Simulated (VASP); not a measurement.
A run of VASP 6.6.1 is set up as follows.

The input POSCAR:

```
HfO2
1.0
    0.0000000000      2.6853750000      2.5575000000
    2.4296250000      0.0000000000      2.5575000000
    2.4296250000      2.6853750000      0.0000000000
Hf O
1 2
Direct
    0.0000000000      0.0000000000      0.0000000000
    0.2500000000      0.2500000000      0.2500000000
    0.7500000000      0.7500000000      0.7500000000
```

INCAR.step1

```
ALGO = Normal
EDIFF = 1E-4
ENCUT = 520
GGA = PE
ISMEAR = 0
LASPH = True
LCHARG = False
LREAL = False
LWAVE = True
NBANDS = 18
NELM = 60
PREC = Accurate
SIGMA = 0.05
```

The input INCAR.step2:

```
ALGO = Normal
EDIFF = 1E-7
ENCUT = 520
ISIF = 2
ISMEAR = 0
ISTART = 1
LASPH = True
LCHARG = False
LMIXTAU = True
LREAL = False
LWAVE = False
METAGGA = R2SCAN
NBANDS = 18
NELM = 60
PREC = Accurate
SIGMA = 0.05
```

KPOINTS

```
k-points
0
Gamma
  8 8 8
```

Potentials or basis: VASP PAW PBE potentials, release 64 (Hf_pv, O).

Run with:

```console
$ cat potpaw_PBE.64/Hf_pv/POTCAR potpaw_PBE.64/O/POTCAR > POTCAR
$ cp INCAR.step1 INCAR
$ mpirun -np 1 vasp_std > vasp.out
$ cp INCAR.step2 INCAR
$ mpirun -np 1 vasp_std > vasp.out
```

Q: What does it give for the pressure?

A: -11.1 GPa.

Q: Estimate the band gap on the k mesh.

A: 3.05 eV (least direct gap 3.40 eV).

Stress tensor (GPa, compression positive):
```
 13.24   0.00   0.00
  0.00 -35.31   0.00
  0.00   0.00 -11.15
```

Caveat: the cell differs from its parent crystal (strain -0.0500 x Voigt [1, -1, 0, 0, 0, 0]); the stress differs along the axes, from -35 to 13 GPa; the PAW data sets were made with another functional, which shifts forces and pressure a little; spin-orbit coupling is left out, which moves the levels of the heavy elements. A k mesh can miss the band edges.

The r2SCAN single point behind this (3 atoms in its input) took 1.9 min (wall time) on one MPI rank of AMD EPYC 9R45 (Zen 5). The host was shared with other jobs.
